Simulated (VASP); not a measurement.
Write the native input for VASP 6.6.1 that does the following.

- Task: single point
- Functional: PBE
- Dispersion: D3(BJ)
- Potentials or basis: VASP PAW PBE potentials, release 64 (Zr_sv, O)
- Cutoff: 600 eV
- k mesh: 8 × 8 × 8
- Occupations: gaussian, width 0.02 eV
- Spin: no spin polarisation
- Dipole correction: no
- Further INCAR settings: ALGO = Normal; EDIFF = 1e-06; NBANDS = 19

The structure of ZrO2 lies in POSCAR:

```
ZrO2
1.0
    0.0000000000      2.5437752508      2.5437752508
    2.5437752508      0.0000000000      2.5437752508
    2.5437752508      2.5437752508      0.0000000000
Zr O
1 2
Direct
    0.0000000000      0.0000000000      0.0000000000
    0.2500000000      0.2500000000      0.2500000000
    0.7500000000      0.7500000000      0.7500000000
```

One way to write it, as run:

INCAR

```
ALGO = Normal ; EDIFF = 1E-6
ENCUT = 600 ; GGA = PE
GGA_COMPAT = False ; ISIF = 2
ISMEAR = 0 ; IVDW = 12
LASPH = True ; LCHARG = False
LREAL = False ; LWAVE = False
NBANDS = 19 ; NELM = 120
PREC = Accurate ; SIGMA = 0.02
```

KPOINTS

```
k-points
0
Gamma
  8 8 8
```

Potentials or basis: VASP PAW PBE potentials, release 64 (Zr_sv, O).

Run with:

```bash
$ cat potpaw_PBE.64/Zr_sv/POTCAR potpaw_PBE.64/O/POTCAR > POTCAR
$ mpirun -np 1 vasp_std > vasp.out
```

It gave:

```json
{
  "Pressure": "0.1 GPa",
  "Band gap on the k mesh": "3.36 eV (least direct gap 3.80 eV)",
  "Dispersion energy per atom": "-0.267 eV"
}
```

Run time: 21 s on 1 thread of AMD EPYC 7R13 Processor (Zen 3) (shared host), peak memory 0.16 GiB.
